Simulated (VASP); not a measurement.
# AlGaN2 (R3m) in VASP: notebook

AlGaN2 is run at these levels: PBE, r2SCAN; tasks: single point.

Everything below comes from runs of VASP 6.6.1. Logs are shortened: lines on timing, memory, paths and dates and some standing lists are left out, and cuts for length are marked.

**1. The cell of the first run**

Symmetry: R3m, No. 160, trigonal system. The conventional cell has a = 3.135 Å, b = 3.135 Å, c = 15.360 Å, α = 90.00°, β = 90.00°, γ = 120.00°. Al (site symmetry 3m) has 4 N at 1.88 to 1.91 Å within 2.5 Å. Within 2.6 Å of Ga (site symmetry 3m) lie 4 N at 1.93 to 1.96 Å. Within 2.5 Å of N (site symmetry 3m) lie 3 Al at 1.91 Å and 1 Ga at 1.96 Å. N (site symmetry 3m) has 1 Al at 1.88 Å and 3 Ga at 1.93 Å within 2.5 Å.

**2. Single point, PBE**

Contents of INCAR:

```
SYSTEM = AlGaN2
PREC = Accurate
ENCUT = 600
EDIFF = 1E-6
ISMEAR = 0
SIGMA = 0.01
LREAL = .False.
LASPH = .True.
NELM = 120
ALGO = Normal
ISIF = 2
LWAVE = .False.
LCHARG = .True.
GGA = PE
LELF = .True.
LVHAR = .True.
NBANDS = 21
GGA_COMPAT = .False.
```

Contents of KPOINTS:

```
regular mesh
0
Gamma
  6 6 6
  0 0 0
```

Contents of POSCAR:

```
AlGaN2
1.0
    1.5677238913      0.9051258106      5.1201613603
   -1.5677238913      0.9051258106      5.1201613603
    0.0000000000     -1.8102516213      5.1201613603
Al Ga N
1 1 2
Direct
    1.0002576466      0.0002576466      0.0002576466
    0.4997971947      0.4997971947      0.4997971947
    0.3723428200      0.3723428200      0.3723428200
    0.8776023387      0.8776023387      0.8776023387
```

Potentials or basis: VASP PAW PBE potentials, release 64 (Al, Ga_d, N).

Run with:

```sh
> cat potpaw_PBE.64/Al/POTCAR potpaw_PBE.64/Ga_d/POTCAR potpaw_PBE.64/N/POTCAR > POTCAR
> mpirun -np 1 vasp_std > vasp.out
```

OUTCAR:

```text
SYSTEM = AlGaN2
   PREC = Accurate
   ENCUT = 600
   EDIFF = 1E-6
   ISMEAR = 0
   LREAL = .False.
   LASPH = .True.
   NELM = 120
   ISIF = 2
   GGA = PE

 ion  position               nearest neighbor table
   1  0.000  0.000  0.000-   4 1.88   3 1.91   3 1.91   3 1.91   2 3.13   2 3.13   2 3.13   2 3.14
                             2 3.14   2 3.14
   2  0.500  0.500  0.500-   4 1.93   4 1.93   4 1.93   3 1.96   1 3.13   1 3.13   1 3.13   1 3.14
                             1 3.14   1 3.14
   3  0.372  0.372  0.372-   1 1.91   1 1.91   1 1.91   2 1.96
   4  0.878  0.878  0.878-   1 1.88   2 1.93   2 1.93   2 1.93

  LATTYP: Found a trigonal (rhomboedric) cell.
 ALAT       =     5.4307516319
 COS(alpha) =     0.8333331350

  Lattice vectors:

 A1 = (   1.5677238913,   0.9051258106,   5.1201613603)
 A2 = (  -1.5677238913,   0.9051258106,   5.1201613603)
 A3 = (   0.0000000000,  -1.8102516213,   5.1201613603)

Analysis of symmetry for initial positions (statically):
=====================================================================
 Subroutine PRICEL returns:
 Original cell was already a primitive cell.

 Routine SETGRP: Setting up the symmetry group for a
 trigonal (rhombohedral) supercell.

 Subroutine GETGRP returns: Found  6 space group operations
 (whereof  6 operations were pure point group operations)
 out of a pool of 12 trial point group operations.

The static configuration has the point symmetry C_3v.

Analysis of symmetry for dynamics (positions and initial velocities):
=====================================================================
 Subroutine PRICEL returns:
 Original cell was already a primitive cell.

 Routine SETGRP: Setting up the symmetry group for a
 trigonal (rhombohedral) supercell.

 Subroutine GETGRP returns: Found  6 space group operations
 (whereof  6 operations were pure point group operations)
 out of a pool of 12 trial point group operations.

The dynamic configuration has the point symmetry C_3v.

 Subroutine INISYM returns: Found  6 space group operations
 (whereof  6 operations are pure point group operations),
 and found     1 'primitive' translations

----------------------------------------------------------------------------------------

                                     Primitive cell

  volume of cell :      43.5927

  direct lattice vectors                    reciprocal lattice vectors
     1.567723891  0.905125811  5.120161360     0.318933712  0.184136464  0.065102115
    -1.567723891  0.905125811  5.120161360    -0.318933712  0.184136464  0.065102115
     0.000000000 -1.810251621  5.120161360     0.000000000 -0.368272929  0.065102115

  length of vectors
     5.430751632  5.430751632  5.430751632     0.373982935  0.373982935  0.373982935

  position of ions in fractional coordinates (direct lattice)
     0.000257647  0.000257647  0.000257647
     0.499797195  0.499797195  0.499797195
     0.372342820  0.372342820  0.372342820
     0.877602339  0.877602339  0.877602339

  ion indices of the primitive-cell ions
   primitive index   ion index
                 1           1
                 2           2
                 3           3
                 4           4

----------------------------------------------------------------------------------------

 KPOINTS: regular mesh

Automatic generation of k-mesh.
 Grid dimensions read from file:
 generate k-points for:    6    6    6

 Generating k-lattice:

  Cartesian coordinates                     Fractional coordinates (reciprocal lattice)
     0.053155619  0.030689411  0.010850352     0.166666667  0.000000000 -0.000000000
    -0.053155619  0.030689411  0.010850352     0.000000000  0.166666667 -0.000000000
     0.000000000 -0.061378821  0.010850352    -0.000000000 -0.000000000  0.166666667

  Length of vectors
     0.062330489  0.062330489  0.062330489

  Shift w.r.t. Gamma in fractional coordinates (k-lattice)
     0.000000000  0.000000000  0.000000000

 Subroutine IBZKPT returns following result:
 ===========================================

 Found     32 irreducible k-points:

 Following reciprocal coordinates:
            Coordinates               Weight
  0.000000  0.000000  0.000000      1.000000
  0.166667  0.000000 -0.000000      6.000000
  0.333333  0.000000 -0.000000      6.000000
  0.500000  0.000000  0.000000      3.000000
  0.166667  0.166667 -0.000000      6.000000
  0.333333  0.166667  0.000000     12.000000
[... 16 lines left out ...]
  0.500000  0.500000  0.166667      6.000000
 -0.333333  0.500000  0.166667     12.000000
 [... further k-points ...]
   k-points           NKPTS =     32   k-points in BZ     NKDIM =     32   number of bands    NBANDS=     21
   number of dos      NEDOS =    301   number of ions     NIONS =      4
   total plane-waves  NPLWV = 110592
   dimension x,y,z NGX =    48 NGY =   48 NGZ =   48
   dimension x,y,z NGXF=    96 NGYF=   96 NGZF=   96
   ions per type =               1   1   2
   NGX,Y,Z   is equivalent  to a cutoff of  14.69, 14.69, 14.69 a.u.
   NGXF,Y,Z  is equivalent  to a cutoff of  29.39, 29.39, 29.39 a.u.
 SYSTEM =  AlGaN2
   PREC   = accura    normal or accurate (medium, high low for compatibility)
   ISTART =      0    job   : 0-new  1-cont  2-samecut
   ICHARG =      2    charge: 1-file 2-atom 10-const
   ISPIN  =      1    spin polarized calculation?
   LNONCOLLINEAR =      F non collinear calculations
   LSORBIT =      F    spin-orbit coupling
   LASPH  =      T    aspherical Exc in radial PAW
   ENCUT  =  600.0 eV  44.10 Ry    6.64 a.u.  10.85 10.85 10.85*2*pi/ulx,y,z
   NELM   =    120;   NELMIN=  2; NELMDL= -5     # of ELM steps
   EDIFF  = 0.1E-05   stopping-criterion for ELM
   LREAL  =      F    real-space projection
   EDIFFG = 0.1E-04   stopping-criterion for IOM
   NSW    =      0    number of steps for IOM
   IBRION =     -1    ionic relax: 0-MD 1-quasi-New 2-CG
   NFREE  =      0    steps in history (QN), initial steepest desc. (CG)
   ISIF   =      2    stress and relaxation
   ISYM   =      2    0-nonsym 1-usesym 2-fastsym
   POTIM  = 0.5000    time-step for ionic-motion
   TEBEG  =    0.0;   TEEND  =   0.0 temperature during run
   PSTRESS=    0.0 pullay stress
   NELECT =      26.0000    total number of electrons
   NUPDOWN=      -1.0000    fix difference up-down
   EMIN   =  10.00;   EMAX   =-10.00  energy-range for DOS
   EFERMI =   0.00;   METHOD = LEGACY
   ISMEAR =     0;   SIGMA  =   0.01  broadening in eV -4-tet -1-fermi 0-gaus
   EFERMI_NEDOS =   21; number of points for ismear=-14 and -15
   IALGO  =     38    algorithm
   IMIX   =      4    mixing-type and parameters
     AMIX     =   0.40;   BMIX     =  1.00
     AMIX_MAG =   1.60;   BMIX_MAG =  1.00
  volume/ion in A,a.u.               =      10.90        73.54
  Fermi-wavevector in a.u.,A,eV,Ry     =   1.378039  2.604116 25.837343  1.898991
  Thomas-Fermi vector in A             =   2.503137
   LORBIT       =      0    0 simple, 1 ext, 2 COOP (PROOUT), +10 PAW based schemes
   GGA     = PE    functional components
   LHFCALC =     F    Hartree Fock is set to
   AEXX    =    0.0000 exact exchange contribution
   IVDW    =     0    specifies the selected vdW correction
   LEPSILON=     F    determine dielectric tensor
   LRPA    =     F    only Hartree local field effects (RPA)
 non-spin polarized calculation
 Gauss-broadening in eV      SIGMA  =   0.01
  energy-cutoff  :      600.00
  volume of cell :       43.59
 maximum number of plane-waves:      1474
 NGX is ok and might be reduce to    48
   NGX = 21   NGY = 21   NGZ = 21

 number of electron      26.0000002 magnetization

 Free energy of the ion-electron system (eV)
  ---------------------------------------------------
  ext. energy  EPLUGINS =         0.00000000
  ---------------------------------------------------
  free energy    TOTEN  =       -26.95543910 eV

  energy without entropy =      -26.95543910  energy(sigma->0) =      -26.95543910

 E-fermi :   5.8630     XC(G=0): -11.3353

 val. band max:        5.7913521848   @ k =   0.0000   0.0000   0.0000
 cond. band min:       8.5116863575   @ k =   0.0000   0.0000   0.0000
 fundamental gap:      2.7203341727
 Fermi energy:         5.8630099885

 k-point     1 :       0.0000    0.0000    0.0000
  band No.  band energies     occupation
      1      -9.8705      2.00000
      2      -8.5917      2.00000
      3      -7.3673      2.00000
      4      -7.3673      2.00000
      5      -7.0903      2.00000
      6      -7.0903      2.00000
[... 13 lines left out ...]
     20      17.1084      0.00000
     21      17.1456      0.00000

 k-point     2 :       0.1667    0.0000   -0.0000
  band No.  band energies     occupation
      1      -9.5655      2.00000
      2      -8.5036      2.00000
      3      -7.3182      2.00000
      4      -7.3133      2.00000
      5      -7.1235      2.00000
      6      -7.0904      2.00000
[... 13 lines left out ...]
     20      17.5883      0.00000
     21      17.6973      0.00000

 k-point     3 :       0.3333    0.0000   -0.0000
  band No.  band energies     occupation
      1      -8.9846      2.00000
      2      -8.2764      2.00000
      3      -7.2413      2.00000
      4      -7.2390      2.00000
      5      -7.0651      2.00000
      6      -6.9395      2.00000
[... 13 lines left out ...]
     20      17.9047      0.00000
     21      18.6997      0.00000
[... 457 lines left out ...]
 k-point    23 :       0.5000    0.5000    0.1667
  band No.  band energies     occupation
      1      -8.9282      2.00000
      2      -8.2214      2.00000
      3      -7.2404      2.00000
      4      -7.2209      2.00000
      5      -7.0645      2.00000
      6      -6.8753      2.00000
[... 13 lines left out ...]
     20      17.4841      0.00000
     21      19.7321      0.00000

 k-point    24 :      -0.3333    0.5000    0.1667
  band No.  band energies     occupation
      1      -8.8022      2.00000
      2      -8.0353      2.00000
      3      -7.2603      2.00000
      4      -7.1995      2.00000
      5      -7.0781      2.00000
      6      -6.5653      2.00000
[... 13 lines left out ...]
     20      17.6649      0.00000
     21      19.4667      0.00000

 [... further k-points ...]

------------------------ aborting loop because EDIFF is reached ----------------------------------------

  FORCE on cell =-STRESS in cart. coord.  units (eV):
  Direction    XX          YY          ZZ          XY          YZ          ZX
  --------------------------------------------------------------------------------------
  -------------------------------------------------------------------------------------
  Total        1.4098263      1.4098263      1.3946558      0.0000000     -0.0000000      0.0000000
  in kB       51.8158650     51.8158650     51.2583007      0.0000000     -0.0000000      0.0000000
  external PRESSURE =      51.6300102 kB  Pullay stress =       0.0000000 kB

 VOLUME and BASIS-vectors are now :
 -----------------------------------------------------------------------------
  energy-cutoff  :      600.00
  volume of cell :       43.59
      direct lattice vectors                 reciprocal lattice vectors
     1.567723891  0.905125811  5.120161360     0.318933712  0.184136464  0.065102115
    -1.567723891  0.905125811  5.120161360    -0.318933712  0.184136464  0.065102115
     0.000000000 -1.810251621  5.120161360     0.000000000 -0.368272929  0.065102115

 POSITION                                       TOTAL-FORCE (eV/Angst)
 -----------------------------------------------------------------------------------
      0.00000     -0.00000      0.00396         0.000000     -0.000000      0.009048
      0.00000     -0.00000      7.67713         0.000000      0.000000     -0.006617
      0.00000     -0.00000      5.71937         0.000000      0.000000     -0.094446
      0.00000     -0.00000     13.48040         0.000000     -0.000000      0.092015
 -----------------------------------------------------------------------------------
    total drift:                               -0.000000     -0.000000      0.000361

  FREE ENERGIE OF THE ION-ELECTRON SYSTEM (eV)
  ---------------------------------------------------
  free  energy   TOTEN  =       -26.9554391020 eV

  energy  without entropy=      -26.9554391020  energy(sigma->0) =      -26.95543910
```

Wall time 2.8 min (1 thread of Intel Xeon 8481C, shared host); peak memory 0.33 GiB.

What came out:

```yaml
Free_energy: -26.9554 eV
Pressure: 5.2 GPa
Largest_force: 0.094 eV/Å
Band_gap_on_the_k_mesh: 2.72 eV
```

Forces on the atoms (eV/Å):
```
Al   0.000  0.000  0.009
Ga   0.000  0.000 -0.007
N    0.000  0.000 -0.094
N    0.000  0.000  0.092
```

Caveat: the cell stands under pressure.

**3. Single point, r2SCAN**

POSCAR is that of step 2.

Contents of INCAR.step1:

```
SYSTEM = AlGaN2
PREC = Accurate
ENCUT = 660
ISMEAR = 0
SIGMA = 0.01
LREAL = .FALSE.
LASPH = .TRUE.
NELM = 120
NBANDS = 21
GGA = PE
ALGO = Normal
EDIFF = 1E-5
LWAVE = .TRUE.
LCHARG = .FALSE.
GGA_COMPAT = .FALSE.
```

Contents of INCAR.step2:

```
SYSTEM = AlGaN2
PREC = Accurate
ENCUT = 660
EDIFF = 1E-6
ISMEAR = 0
SIGMA = 0.01
LREAL = .FALSE.
LASPH = .TRUE.
NELM = 120
ALGO = Normal
ISIF = 2
LWAVE = .FALSE.
LCHARG = .TRUE.
METAGGA = R2SCAN
LMIXTAU = .TRUE.
LELF = .TRUE.
LVHAR = .TRUE.
NBANDS = 21
ISTART = 1
GGA_COMPAT = .FALSE.
```

Contents of KPOINTS:

```
regular mesh
0
G
  6 6 6
  0 0 0
```

Potentials or basis: VASP PAW PBE potentials, release 64 (Al, Ga_d, N).

Run with:

```sh
> cat potpaw_PBE.64/Al/POTCAR potpaw_PBE.64/Ga_d/POTCAR potpaw_PBE.64/N/POTCAR > POTCAR
> cp INCAR.step1 INCAR
> mpirun -np 1 vasp_std > vasp.out
> cp INCAR.step2 INCAR
> mpirun -np 1 vasp_std > vasp.out
```

It took 4.9 min on 1 thread of Intel Xeon 8481C, shared host; peak memory 0.38 GiB.

The run converged. Its results:

```yaml
Free_energy: -41.0546 eV
Pressure: 0.4 GPa
Largest_force: 0.085 eV/Å
Band_gap_on_the_k_mesh: 3.22 eV
```

Forces in eV/Å, atoms in the order of the input:
```
Al   0.000  0.000  0.001
Ga   0.000  0.000 -0.012
N    0.000  0.000 -0.074
N    0.000  0.000  0.085
```

Levels at points of the mesh, in eV from the valence-band top:
```csv
k point,band 10,band 11,band 12,band 13,band 14,band 15,band 16,band 17
"(0.00, 0.00, 0.00)",-1.08,-0.19,0.00,0.00,3.22,6.65,9.89,11.21
"(0.50, 0.00, 0.00)",-3.17,-2.76,-1.89,-1.63,6.02,6.26,8.64,10.04
"(0.50, 0.50, 0.00)",-2.49,-2.49,-0.94,-0.89,3.73,6.12,8.38,10.09
"(0.50, 0.50, 0.50)",-0.97,-0.97,-0.17,-0.17,5.27,6.12,10.09,10.96
```

Caveat: the PAW data sets were made with another functional, which shifts forces and pressure a little.

**4. Single point, PBE**

Contents of INCAR:

```
PREC = Accurate
ENCUT = 600
EDIFF = 1E-6
ISMEAR = 0
SIGMA = 0.01
LREAL = False
LASPH = True
NELM = 120
ALGO = Normal
ISIF = 2
LWAVE = False
LCHARG = False
GGA = PE
NBANDS = 21
GGA_COMPAT = False
```

Contents of KPOINTS:

```
Automatic mesh
0
Gamma
  6 6 6
```

POSCAR is that of step 3.

Run with:

```sh
> cat potpaw_PBE.64/Al/POTCAR potpaw_PBE.64/Ga_d/POTCAR potpaw_PBE.64/N/POTCAR > POTCAR
> mpirun -np 1 vasp_std > vasp.out
```

It took 3.1 min on 1 thread of Intel Xeon 8481C, shared host; peak memory 0.33 GiB.

The run converged. Its results:

| Quantity | Value |
| --- | --- |
| Free energy | -26.9554 eV |
| Pressure | 5.2 GPa |
| Largest force | 0.094 eV/Å |
| Band gap on the k mesh | 2.72 eV |

Forces on the atoms (eV/Å):
```
Al   0.000  0.000  0.009
Ga   0.000  0.000 -0.007
N    0.000  0.000 -0.094
N    0.000  0.000  0.092
```

Levels at points of the mesh, in eV from the valence-band top:
```
           k point  band 9  band 10  band 11  band 12  band 13  band 14  band 15  band 16  band 17  band 18
(0.00, 0.00, 0.00)   -1.02    -1.02    -0.17     0.00     0.00     2.72     5.98     9.09    10.53    10.53
(0.50, 0.00, 0.00)   -5.10    -3.11    -2.71    -1.82    -1.59     5.43     5.70     7.95     9.26    10.75
(0.50, 0.50, 0.00)   -5.51    -2.41    -2.41    -0.90    -0.85     3.23     5.52     7.65     9.26    10.56
(0.50, 0.50, 0.50)   -3.16    -0.91    -0.91    -0.17    -0.17     4.75     5.47     9.31    10.10    11.36
```

Caveat: the cell stands under pressure.
